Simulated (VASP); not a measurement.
Input of a VASP 6.6.1 run:

The input INCAR:

```
PREC     = Accurate       # precision mode
ENCUT    = 520            # plane-wave cutoff, eV
EDIFF    = 1E-6           # SCF threshold, eV
ISMEAR   = 0              # smearing method
SIGMA    = 0.1            # smearing width, eV
LREAL    = False          # projectors in reciprocal space
LASPH    = True           # aspherical terms in the spheres
NELM     = 100            # most SCF steps
ALGO     = Fast           # electronic algorithm
ISIF     = 2              # what is computed and relaxed
LWAVE    = False          # write WAVECAR
LCHARG   = False          # write CHGCAR
GGA      = PS             # functional
NBANDS   = 33             # bands
```

The input KPOINTS:

```
Automatic mesh
0
Gamma
  10 10 10
```

The input POSCAR:

```
Hf2Si
1.0
   -3.2628218756      3.2628218756      2.5773239809
    3.2628218756     -3.2628218756      2.5773239809
    3.2628218756      3.2628218756     -2.5773239809
Hf Si
4 2
Direct
    0.8432029439      0.6567970561      0.5000000000
    0.3432029439      0.8432029439      0.1864058879
    0.1567970561      0.3432029439      0.5000000000
    0.6567970561      0.1567970561      0.8135941121
    0.7500000000      0.7500000000      0.0000000000
    0.2500000000      0.2500000000      0.0000000000
```

Potentials or basis: VASP PAW PBE potentials, release 64 (Hf_pv, Si).

The run is started by

```bash
$ cat potpaw_PBE.64/Hf_pv/POTCAR potpaw_PBE.64/Si/POTCAR > POTCAR
$ mpirun -np 1 vasp_std > vasp.out
```

What does it give for the pressure?

-1.2 GPa.

What does it give for the band gap on the k mesh?

Zero (bands 24 and 25 overlap by 0.81 eV).

Forces in eV/Å, atoms in the order of the input:
```
Hf  -0.009  0.009  0.000
Hf   0.009  0.009  0.000
Hf   0.009 -0.009  0.000
Hf  -0.009 -0.009  0.000
Si   0.000  0.000  0.000
Si   0.000  0.000  0.000
```

Caveat: the PAW data sets were made with another functional, which shifts forces and pressure a little; spin-orbit coupling is left out, which moves the levels of the heavy elements.

The PBEsol single point behind this (6 atoms in its input) took 2.9 min (wall time) on one MPI rank of Intel Xeon 6975P-C (Granite Rapids). The host was shared, so the time is rough.
